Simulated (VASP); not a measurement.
# BeTe (R3m) in VASP: settings compared

BeTe is run at these levels: HSE06, r2SCAN; tasks: single point.

Everything below comes from runs of VASP 6.6.1. Logs are shortened: lines on timing, memory, paths and dates and some standing lists are left out, and cuts for length are marked.

### Step 1. The cell of the first run

The structure is trigonal, space group R3m (No. 160). Conventional cell: a = 3.840 Å, b = 3.840 Å, c = 9.953 Å, α = 90.00°, β = 90.00°, γ = 120.00°. Within 3.1 Å of Be (site symmetry 3m) lie 4 Te at 2.38 to 2.44 Å. Te (site symmetry 3m) has 4 Be at 2.38 to 2.44 Å within 3.1 Å.

### Step 2. Single point, HSE06 (epitaxial 111 strain -4.0%)

POSCAR

```
BeTe
1.0
    0.1051982663      2.8206769467      2.8206769467
    2.8206769467      0.1051982663      2.8206769467
    2.8206769467      2.8206769467      0.1051982663
Be Te
1 1
Direct
    0.0023134397      0.0023134397      0.0023134397
    0.2476865603      0.2476865603      0.2476865603
```

INCAR.step1

```
SYSTEM = BeTe
  PREC = Accurate
  ENCUT = 520
  EDIFF = 1E-5
  ISMEAR = 0
  SIGMA = 0.01
  LREAL = .FALSE.
  LASPH = .TRUE.
  NELM = 80
  ALGO = Normal
  ISIF = 2
  LWAVE = .TRUE.
  LCHARG = .FALSE.
  GGA = PE
  NBANDS = 11
```

INCAR.step2

```
SYSTEM = BeTe
  PREC = Accurate
  ENCUT = 520
  EDIFF = 1E-6
  ISMEAR = 0
  SIGMA = 0.01
  LREAL = .FALSE.
  LASPH = .TRUE.
  NELM = 80
  ALGO = Normal
  ISIF = 2
  LWAVE = .FALSE.
  LCHARG = .FALSE.
  GGA = PE
  LHFCALC = .TRUE.
  HFSCREEN = 0.2079
  PRECFOCK = Normal
  ISTART = 1
  NBANDS = 11
```

KPOINTS

```
Automatic mesh
0
G
  6 6 6
  0 0 0
```

Potentials or basis: VASP PAW PBE potentials, release 64 (Be, Te).

Started as:

```console
$ cat potpaw_PBE.64/Be/POTCAR potpaw_PBE.64/Te/POTCAR > POTCAR
$ cp INCAR.step1 INCAR
$ mpirun -np 1 vasp_std > vasp.out
$ cp INCAR.step2 INCAR
$ mpirun -np 1 vasp_std > vasp.out
```

OUTCAR:

```text
SYSTEM = BeTe
   PREC = Accurate
   ENCUT = 520
   EDIFF = 1E-6
   ISMEAR = 0
   LREAL = .FALSE.
   LASPH = .TRUE.
   NELM = 80
   ISIF = 2
   GGA = PE
   LHFCALC = .TRUE.
   HFSCREEN = 0.2079
   PRECFOCK = Normal
   ISTART = 1

 ion  position               nearest neighbor table
   1  0.002  0.002  0.002-   2 2.38   2 2.38   2 2.38   2 2.44
   2  0.248  0.248  0.248-   1 2.38   1 2.38   1 2.38   1 2.44

  LATTYP: Found a trigonal (rhomboedric) cell.
 ALAT       =     3.9904264873
 COS(alpha) =     0.5369219820

  Lattice vectors:

 A1 = (   0.1051982663,   2.8206769467,   2.8206769467)
 A2 = (   2.8206769467,   0.1051982663,   2.8206769467)
 A3 = (   2.8206769467,   2.8206769467,   0.1051982663)

Analysis of symmetry for initial positions (statically):
=====================================================================
 Subroutine PRICEL returns:
 Original cell was already a primitive cell.

 Routine SETGRP: Setting up the symmetry group for a
 trigonal (rhombohedral) supercell.

 Subroutine GETGRP returns: Found  6 space group operations
 (whereof  6 operations were pure point group operations)
 out of a pool of 12 trial point group operations.

The static configuration has the point symmetry C_3v.

Analysis of symmetry for dynamics (positions and initial velocities):
=====================================================================
 Subroutine PRICEL returns:
 Original cell was already a primitive cell.

 Routine SETGRP: Setting up the symmetry group for a
 trigonal (rhombohedral) supercell.

 Subroutine GETGRP returns: Found  6 space group operations
 (whereof  6 operations were pure point group operations)
 out of a pool of 12 trial point group operations.

The dynamic configuration has the point symmetry C_3v.

 Subroutine INISYM returns: Found  6 space group operations
 (whereof  6 operations are pure point group operations),
 and found     1 'primitive' translations

----------------------------------------------------------------------------------------

                                     Primitive cell

  volume of cell :      42.3741

  direct lattice vectors                    reciprocal lattice vectors
     0.105198266  2.820676947  2.820676947    -0.187500336  0.180758862  0.180758862
     2.820676947  0.105198266  2.820676947     0.180758862 -0.187500336  0.180758862
     2.820676947  2.820676947  0.105198266     0.180758862  0.180758862 -0.187500336

  length of vectors
     3.990426487  3.990426487  3.990426487     0.317023514  0.317023514  0.317023514

  position of ions in fractional coordinates (direct lattice)
     0.002313440  0.002313440  0.002313440
     0.247686560  0.247686560  0.247686560

  ion indices of the primitive-cell ions
   primitive index   ion index
                 1           1
                 2           2

----------------------------------------------------------------------------------------

 KPOINTS: Automatic mesh

Automatic generation of k-mesh.
 Grid dimensions read from file:
 generate k-points for:    6    6    6

 Generating k-lattice:

  Cartesian coordinates                     Fractional coordinates (reciprocal lattice)
    -0.031250056  0.030126477  0.030126477     0.166666667  0.000000000  0.000000000
     0.030126477 -0.031250056  0.030126477     0.000000000  0.166666667  0.000000000
     0.030126477  0.030126477 -0.031250056     0.000000000  0.000000000  0.166666667

  Length of vectors
     0.052837252  0.052837252  0.052837252

  Shift w.r.t. Gamma in fractional coordinates (k-lattice)
     0.000000000  0.000000000  0.000000000

 Subroutine IBZKPT returns following result:
 ===========================================

 Found     32 irreducible k-points:

 Following reciprocal coordinates:
            Coordinates               Weight
  0.000000  0.000000  0.000000      1.000000
  0.166667  0.000000  0.000000      6.000000
  0.333333  0.000000  0.000000      6.000000
  0.500000  0.000000  0.000000      3.000000
  0.166667  0.166667  0.000000      6.000000
  0.333333  0.166667 -0.000000     12.000000
[... 16 lines left out ...]
  0.500000  0.500000  0.166667      6.000000
 -0.333333  0.500000  0.166667     12.000000
 [... further k-points ...]
   k-points           NKPTS =     32   k-points in BZ     NKDIM =    216   number of bands    NBANDS=     11
   number of dos      NEDOS =    301   number of ions     NIONS =      2
   total plane-waves  NPLWV =  27000
   dimension x,y,z NGX =    30 NGY =   30 NGZ =   30
   dimension x,y,z NGXF=    60 NGYF=   60 NGZF=   60
   ions per type =               1   1
   NGX,Y,Z   is equivalent  to a cutoff of  12.50, 12.50, 12.50 a.u.
   NGXF,Y,Z  is equivalent  to a cutoff of  25.00, 25.00, 25.00 a.u.
 SYSTEM =  BeTe
   PREC   = accura    normal or accurate (medium, high low for compatibility)
   ISTART =      1    job   : 0-new  1-cont  2-samecut
   ICHARG =      0    charge: 1-file 2-atom 10-const
   ISPIN  =      1    spin polarized calculation?
   LNONCOLLINEAR =      F non collinear calculations
   LSORBIT =      F    spin-orbit coupling
   LASPH  =      T    aspherical Exc in radial PAW
   ENCUT  =  520.0 eV  38.22 Ry    6.18 a.u.   7.42  7.42  7.42*2*pi/ulx,y,z
   NELM   =     80;   NELMIN=  2; NELMDL=  0     # of ELM steps
   EDIFF  = 0.1E-05   stopping-criterion for ELM
   LREAL  =      F    real-space projection
   EDIFFG = 0.1E-04   stopping-criterion for IOM
   NSW    =      0    number of steps for IOM
   IBRION =     -1    ionic relax: 0-MD 1-quasi-New 2-CG
   NFREE  =      0    steps in history (QN), initial steepest desc. (CG)
   ISIF   =      2    stress and relaxation
   ISYM   =      3    0-nonsym 1-usesym 2-fastsym
   POTIM  = 0.5000    time-step for ionic-motion
   TEBEG  =    0.0;   TEEND  =   0.0 temperature during run
   PSTRESS=    0.0 pullay stress
   NELECT =       8.0000    total number of electrons
   NUPDOWN=      -1.0000    fix difference up-down
   EMIN   =  10.00;   EMAX   =-10.00  energy-range for DOS
   EFERMI =   0.00;   METHOD = LEGACY
   ISMEAR =     0;   SIGMA  =   0.01  broadening in eV -4-tet -1-fermi 0-gaus
   EFERMI_NEDOS =   21; number of points for ismear=-14 and -15
   IALGO  =     38    algorithm
   IMIX   =      1    mixing-type and parameters
     AMIX     =   0.40;   BMIX     =  1.00
     AMIX_MAG =   1.60;   BMIX_MAG =  1.00
  volume/ion in A,a.u.               =      21.19       142.98
  Fermi-wavevector in a.u.,A,eV,Ry     =   0.939157  1.774749 12.000550  0.882016
  Thomas-Fermi vector in A             =   2.066441
   LORBIT       =      0    0 simple, 1 ext, 2 COOP (PROOUT), +10 PAW based schemes
   GGA     = PE    functional components
   LHFCALC =     T    Hartree Fock is set to
   PRECFOCK=normal    Normal, Fast or Accurate (Low or Medium for compatibility)
   ENCUT4O =  -1.0   cutoff for four orbital integrals eV
   NKREDX  =     1    reduce k-point grid by
   NKREDY  =     1    reduce k-point grid by
   NKREDZ  =     1    reduce k-point grid by
   AEXX    =    0.2500 exact exchange contribution
   HFSCREEN=    0.2079 screening length (either q_TF or 0.3 A-1)
   HFSCREENC=   0.2079 screening length for correlation (either q_TF or 0.3 A-1)
   ENCUTFOCK=  -1.0 apply spherical cutoff to Coloumb kernel
   IVDW    =     0    specifies the selected vdW correction
   LEPSILON=     F    determine dielectric tensor
   LRPA    =     F    only Hartree local field effects (RPA)
 non-spin polarized calculation
 Gauss-broadening in eV      SIGMA  =   0.01
  energy-cutoff  :      520.00
  volume of cell :       42.37
 maximum number of plane-waves:      1156
 NGX is ok and might be reduce to    30
  NGX = 24; NGY = 24; NGZ = 24

 number of electron       8.0000000 magnetization

 Free energy of the ion-electron system (eV)
  ---------------------------------------------------
  ext. energy  EPLUGINS =         0.00000000
  ---------------------------------------------------
  free energy    TOTEN  =        -8.69738489 eV

  energy without entropy =       -8.69738489  energy(sigma->0) =       -8.69738489

 E-fermi :   5.4950     XC(G=0):  -7.7336

 val. band max:        5.4253360542   @ k =   0.0000   0.0000   0.0000
 cond. band min:       7.6403597243   @ k =   0.5000   0.5000   0.0000
 fundamental gap:      2.2150236701
 Fermi energy:         5.4949767983

 k-point     1 :       0.0000    0.0000    0.0000
  band No.  band energies     occupation
      1      -8.6130      2.00000
      2       4.8457      2.00000
      3       5.4253      2.00000
      4       5.4253      2.00000
      5       9.0172      0.00000
      6       9.8614      0.00000
      7       9.8614      0.00000
      8      10.4743      0.00000
      9      14.7457      0.00000
     10      16.6549      0.00000
     11      16.6549      0.00000

 k-point     2 :       0.1667    0.0000    0.0000
  band No.  band energies     occupation
      1      -8.2887      2.00000
      2       3.0953      2.00000
      3       4.5024      2.00000
      4       4.9247      2.00000
      5       9.3294      0.00000
      6      10.0766      0.00000
      7      10.4815      0.00000
      8      12.4547      0.00000
      9      15.0545      0.00000
     10      15.4251      0.00000
     11      15.5111      0.00000

 k-point     3 :       0.3333    0.0000    0.0000
  band No.  band energies     occupation
      1      -7.4555      2.00000
      2       0.1284      2.00000
      3       3.9205      2.00000
      4       4.2093      2.00000
      5       9.1395      0.00000
      6      10.5393      0.00000
      7      10.8506      0.00000
      8      14.0417      0.00000
      9      15.2247      0.00000
     10      16.3468      0.00000
     11      16.4440      0.00000
[... 267 lines left out ...]
 k-point    23 :       0.5000    0.5000    0.1667
  band No.  band energies     occupation
      1      -6.5931      2.00000
      2      -0.2553      2.00000
      3       1.3536      2.00000
      4       2.7438      2.00000
      5       8.5973      0.00000
      6       9.8549      0.00000
      7      14.9254      0.00000
      8      15.1727      0.00000
      9      17.1955      0.00000
     10      18.4829      0.00000
     11      19.3117      0.00000

 k-point    24 :      -0.3333    0.5000    0.1667
  band No.  band energies     occupation
      1      -6.2850      2.00000
      2      -0.3473      2.00000
      3       1.2512      2.00000
      4       1.6730      2.00000
      5       9.5149      0.00000
      6      10.4986      0.00000
      7      13.4901      0.00000
      8      14.5164      0.00000
      9      17.5892      0.00000
     10      18.5667      0.00000
     11      19.7235      0.00000

 [... further k-points ...]

------------------------ aborting loop because EDIFF is reached ----------------------------------------

  FORCE on cell =-STRESS in cart. coord.  units (eV):
  Direction    XX          YY          ZZ          XY          YZ          ZX
  --------------------------------------------------------------------------------------
  -------------------------------------------------------------------------------------
  Total        0.9153112      0.9153112      0.9153112     -0.5937775     -0.5937775     -0.5937775
  in kB       34.6082156     34.6082156     34.6082156    -22.4509234    -22.4509234    -22.4509234
  external PRESSURE =      34.6082156 kB  Pullay stress =       0.0000000 kB

 VOLUME and BASIS-vectors are now :
 -----------------------------------------------------------------------------
  energy-cutoff  :      520.00
  volume of cell :       42.37
      direct lattice vectors                 reciprocal lattice vectors
     0.105198266  2.820676947  2.820676947    -0.187500336  0.180758862  0.180758862
     2.820676947  0.105198266  2.820676947     0.180758862 -0.187500336  0.180758862
     2.820676947  2.820676947  0.105198266     0.180758862  0.180758862 -0.187500336

 POSITION                                       TOTAL-FORCE (eV/Angst)
 -----------------------------------------------------------------------------------
      0.01329      0.01329      0.01329        -0.002499     -0.002499     -0.002499
      1.42334      1.42334      1.42334         0.002499      0.002499      0.002499
 -----------------------------------------------------------------------------------
    total drift:                               -0.000057     -0.000058     -0.000058

  FREE ENERGIE OF THE ION-ELECTRON SYSTEM (eV)
  ---------------------------------------------------
  free  energy   TOTEN  =        -8.6973848915 eV

  energy  without entropy=       -8.6973848915  energy(sigma->0) =       -8.69738489
```

Run time: 12 min. Hardware: 1 thread of Intel Xeon Platinum 8488C (Sapphire Rapids), shared host; peak memory 0.3 GiB.

Results:

```yaml
Free_energy: -8.6974 eV
Pressure: 3.5 GPa
Largest_force: 0.004 eV/Å
Band_gap_on_the_k_mesh: 2.22 eV (least direct gap 3.59 eV)
```

Forces in eV/Å, atoms in the order of the input:
```
Be  -0.002 -0.002 -0.002
Te   0.002  0.002  0.002
```

Stress tensor (GPa, compression positive):
```
 3.46 -2.25 -2.25
-2.25  3.46 -2.25
-2.25 -2.25  3.46
```

Levels at points of the mesh, in eV from the valence-band top:
```csv
k point,band 1,band 2,band 3,band 4,band 5,band 6,band 7,band 8
"(0.00, 0.00, 0.00)",-14.04,-0.58,0.00,0.00,3.59,4.44,4.44,5.05
"(0.50, 0.00, 0.00)",-12.28,-6.67,-1.73,-1.50,3.59,5.05,5.32,8.53
"(0.50, 0.50, 0.00)",-11.74,-6.18,-3.51,-3.04,2.22,3.19,11.05,11.13
"(0.50, 0.50, 0.50)",-12.61,-6.72,-1.17,-1.17,4.28,5.50,5.50,8.93
```

Caveat: the cell differs from its parent crystal (epitaxial 111 strain -4.0%); the cell stands under pressure; the PAW data sets were made with another functional, which shifts forces and pressure a little; spin-orbit coupling is left out, which moves the levels of the heavy elements. A k mesh can miss the band edges.

[end of part 1 of 2]
